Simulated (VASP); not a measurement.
# CuAu5 (P-62m) in VASP: single point with PBEsol

Aim: the single point of CuAu5 with PBEsol.

Everything below comes from runs of VASP 6.6.1. Logs are shortened: lines on timing, memory, paths and dates and some standing lists are left out, and cuts for length are marked.

### Step 1. The cell of the first run

It takes space group P-62m (No. 189, hexagonal). Conventional cell: a = 4.905 Å, b = 4.905 Å, c = 4.672 Å, α = 90.00°, β = 90.00°, γ = 120.00°. Within 3.7 Å of Au (site symmetry m2m) lie 10 Au at 2.78 to 2.86 Å and 2 Cu at 2.83 Å. Within 3.7 Å of Au (site symmetry -6) lie 3 Cu at 2.83 Å and 9 Au at 2.83 to 2.86 Å. Within 3.7 Å of Cu (site symmetry -62m) lie 12 Au at 2.83 Å.

### Step 2. Single point, PBEsol

INCAR reads:

```
PREC = Accurate
ENCUT = 520
EDIFF = 1E-7
ISMEAR = 0
SIGMA = 0.1
LREAL = False
LASPH = True
NELM = 60
ALGO = Fast
ISIF = 2
LWAVE = False
LCHARG = True
GGA = PS
LELF = True
LVHAR = True
NBANDS = 42
```

KPOINTS reads:

```
regular mesh
0
Gamma
  8 12 12
```

POSCAR reads:

```
CuAu5
1.0
    0.0000000000      0.0000000000     -4.6721873274
   -4.2476397282     -2.4523759405      0.0000000000
    0.0000000000      4.9047518810      0.0000000000
Au Cu
5 1
Direct
    0.7500000000      0.6666666667      0.6731941211
    0.7500000000      0.9934725456      0.3268058789
    0.7500000000      0.3398607878      0.0000000000
    0.2500000000      0.3333333333      0.3333333333
    0.2500000000      1.0000000000      0.6666666667
    0.2500000000      0.6666666667      1.0000000000
```

Potentials or basis: VASP PAW PBE potentials, release 64 (Au, Cu).

On the command line:

```
cat potpaw_PBE.64/Au/POTCAR potpaw_PBE.64/Cu/POTCAR > POTCAR
mpirun -np 1 vasp_std > vasp.out
```

OUTCAR:

```text
PREC = Accurate
   ENCUT = 520
   EDIFF = 1E-7
   ISMEAR = 0
   LREAL = False
   LASPH = True
   NELM = 60
   ISIF = 2
   GGA = PS

 ion  position               nearest neighbor table
   1  0.750  0.667  0.673-   2 2.78   3 2.78   6 2.83   6 2.83   3 2.86   2 2.86   3 2.86   2 2.86
                             5 2.86   5 2.86   4 2.86   4 2.86
   2  0.750  0.993  0.327-   3 2.78   1 2.78   6 2.83   6 2.83   1 2.86   3 2.86   3 2.86   1 2.86
                             4 2.86   4 2.86   5 2.86   5 2.86
   3  0.750  0.340  0.000-   2 2.78   1 2.78   6 2.83   6 2.83   1 2.86   2 2.86   2 2.86   1 2.86
                             5 2.86   5 2.86   4 2.86   4 2.86
   4  0.250  0.333  0.333-   6 2.83   5 2.83   5 2.83   6 2.83   6 2.83   5 2.83   2 2.86   2 2.86
                             3 2.86   3 2.86   1 2.86   1 2.86
   5  0.250  0.000  0.667-   4 2.83   6 2.83   6 2.83   4 2.83   6 2.83   4 2.83   1 2.86   1 2.86
                             3 2.86   3 2.86   2 2.86   2 2.86
   6  0.250  0.667  0.000-   4 2.83   5 2.83   5 2.83   5 2.83   4 2.83   4 2.83   2 2.83   2 2.83
                             3 2.83   3 2.83   1 2.83   1 2.83

  LATTYP: Found a hexagonal cell.
 ALAT       =     4.9047518810
 C/A-ratio  =     0.9525838291

  Lattice vectors:

 A1 = (  -4.2476397282,  -2.4523759405,   0.0000000000)
 A2 = (   0.0000000000,   4.9047518810,   0.0000000000)
 A3 = (   0.0000000000,   0.0000000000,  -4.6721873274)

Analysis of symmetry for initial positions (statically):
=====================================================================
 Subroutine PRICEL returns:
 Original cell was already a primitive cell.

 Routine SETGRP: Setting up the symmetry group for a
 hexagonal supercell.

 Subroutine GETGRP returns: Found 12 space group operations
 (whereof  2 operations were pure point group operations)
 out of a pool of 24 trial point group operations.

The static configuration has the point symmetry C_1h.
 The point group associated with its full space group is D_3h.

Analysis of symmetry for dynamics (positions and initial velocities):
=====================================================================
 Subroutine PRICEL returns:
 Original cell was already a primitive cell.

 Routine SETGRP: Setting up the symmetry group for a
 hexagonal supercell.

 Subroutine GETGRP returns: Found 12 space group operations
 (whereof  2 operations were pure point group operations)
 out of a pool of 24 trial point group operations.

The dynamic configuration has the point symmetry C_1h.
 The point group associated with its full space group is D_3h.

 Subroutine INISYM returns: Found 12 space group operations
 (whereof  2 operations are pure point group operations),
[... 112 lines left out ...]
   POTIM  = 0.5000    time-step for ionic-motion
   TEBEG  =    0.0;   TEEND  =   0.0 temperature during run
   PSTRESS=    0.0 pullay stress
   NELECT =      66.0000    total number of electrons
   NUPDOWN=      -1.0000    fix difference up-down
   EMIN   =  10.00;   EMAX   =-10.00  energy-range for DOS
   EFERMI =   0.00;   METHOD = LEGACY
   ISMEAR =     0;   SIGMA  =   0.10  broadening in eV -4-tet -1-fermi 0-gaus
   EFERMI_NEDOS =   21; number of points for ismear=-14 and -15
   IALGO  =     68    algorithm
   IMIX   =      4    mixing-type and parameters
     AMIX     =   0.40;   BMIX     =  1.00
     AMIX_MAG =   1.60;   BMIX_MAG =  1.00
  volume/ion in A,a.u.               =      16.22       109.48
  Fermi-wavevector in a.u.,A,eV,Ry     =   1.438228  2.717857 28.143659  2.068501
  Thomas-Fermi vector in A             =   2.557218
   LORBIT       =      0    0 simple, 1 ext, 2 COOP (PROOUT), +10 PAW based schemes
   GGA     = PS    functional components
   LHFCALC =     F    Hartree Fock is set to
   AEXX    =    0.0000 exact exchange contribution
   IVDW    =     0    specifies the selected vdW correction
   LEPSILON=     F    determine dielectric tensor
   LRPA    =     F    only Hartree local field effects (RPA)
 non-spin polarized calculation
 RMM-DIIS sequential band-by-band and
 Gauss-broadening in eV      SIGMA  =   0.10
  energy-cutoff  :      520.00
  volume of cell :       97.34
 maximum number of plane-waves:      2651
 NGX is ok and might be reduce to    36

 number of electron      65.9999990 magnetization

 Free energy of the ion-electron system (eV)
  ---------------------------------------------------
  ext. energy  EPLUGINS =         0.00000000
  ---------------------------------------------------
  free energy    TOTEN  =       -23.90743916 eV

  energy without entropy =      -23.89982447  energy(sigma->0) =      -23.90363181

 E-fermi :   9.0167     XC(G=0): -12.8611

 val. band max:        8.9893679886   @ k =   0.3750   0.4167   0.0000
 cond. band min:       9.0323171418   @ k =   0.2500   0.4167   0.0000
 fundamental gap:      0.0429491532
 Fermi energy:         9.0166939257

 k-point     1 :       0.0000    0.0000    0.0000
  band No.  band energies     occupation
      1      -0.8620      2.00000
      2       1.8093      2.00000
      3       2.8603      2.00000
      4       2.8603      2.00000
      5       3.1372      2.00000
      6       3.4025      2.00000
[... 1069 lines left out ...]
     41      18.1605      0.00000
     42      19.1435      0.00000

 [... further k-points ...]

------------------------ aborting loop because EDIFF is reached ----------------------------------------

  FORCE on cell =-STRESS in cart. coord.  units (eV):
  Direction    XX          YY          ZZ          XY          YZ          ZX
  --------------------------------------------------------------------------------------
  -------------------------------------------------------------------------------------
  Total       -0.1645959     -0.1645959     -0.1006135      0.0000000      0.0000000      0.0000000
  in kB       -2.7092230     -2.7092230     -1.6560820      0.0000000      0.0000000      0.0000000
  external PRESSURE =      -2.3581760 kB  Pullay stress =       0.0000000 kB

 VOLUME and BASIS-vectors are now :
 -----------------------------------------------------------------------------
  energy-cutoff  :      520.00
  volume of cell :       97.34
      direct lattice vectors                 reciprocal lattice vectors
     0.000000000  0.000000000 -4.672187327     0.000000000  0.000000000 -0.214032514
    -4.247639728 -2.452375941  0.000000000    -0.235424863  0.000000000  0.000000000
     0.000000000  4.904751881  0.000000000    -0.117712431  0.203883912  0.000000000

 POSITION                                       TOTAL-FORCE (eV/Angst)
 -----------------------------------------------------------------------------------
     -2.83176      1.66693     -3.50414        -0.000000      0.003854     -0.000000
     -4.21991     -0.83347     -3.50414         0.003338     -0.001927     -0.000000
     -1.44361     -0.83347     -3.50414        -0.003338     -0.001927     -0.000000
     -1.41588      0.81746     -1.16805        -0.000000      0.000000      0.000000
      0.00000      3.26983     -1.16805         0.000000      0.000000     -0.000000
     -2.83176     -1.63492     -1.16805        -0.000000      0.000000     -0.000000
 -----------------------------------------------------------------------------------
    total drift:                                0.000000     -0.000000     -0.000000

  FREE ENERGIE OF THE ION-ELECTRON SYSTEM (eV)
  ---------------------------------------------------
  free  energy   TOTEN  =       -23.9074391601 eV

  energy  without entropy=      -23.8998244690  energy(sigma->0) =      -23.90363181
```

Run time: 7.3 min. Hardware: 1 thread of Intel Xeon Platinum 8124M at 3.00GHz (Skylake/Cascade Lake), shared host; peak memory 0.43 GiB.

Results:

```
Free energy            : -23.9074 eV
Pressure               : -0.2 GPa
Largest force          : 0.004 eV/Å
Band gap on the k mesh : zero (bands 33 and 34 overlap by 5.57 eV)
```

Forces in eV/Å, atoms in the order of the input:
```
Au   0.000  0.004  0.000
Au   0.003 -0.002  0.000
Au  -0.003 -0.002  0.000
Au   0.000  0.000  0.000
Au   0.000  0.000  0.000
Cu   0.000  0.000  0.000
```

Levels at points of the mesh, in eV from the Fermi level:
```
           k point  band 31  band 32  band 33  band 34  band 35  band 36
(0.00, 0.00, 0.00)    -1.79    -1.08     2.18     2.25     2.25     2.79
(0.50, 0.00, 0.00)    -1.83    -1.72     4.13     4.13     4.35     4.35
(0.00, 0.50, 0.00)    -1.67    -1.54     0.22     1.52     3.53     3.63
(0.50, 0.50, 0.00)    -1.57    -1.50    -1.50    -1.44     0.42     0.43
```

Caveat: the PAW data sets were made with another functional, which shifts forces and pressure a little; spin-orbit coupling is left out, which moves the levels of the heavy elements.

The gap in the log of VASP goes by the Fermi energy; the results here count the filled bands.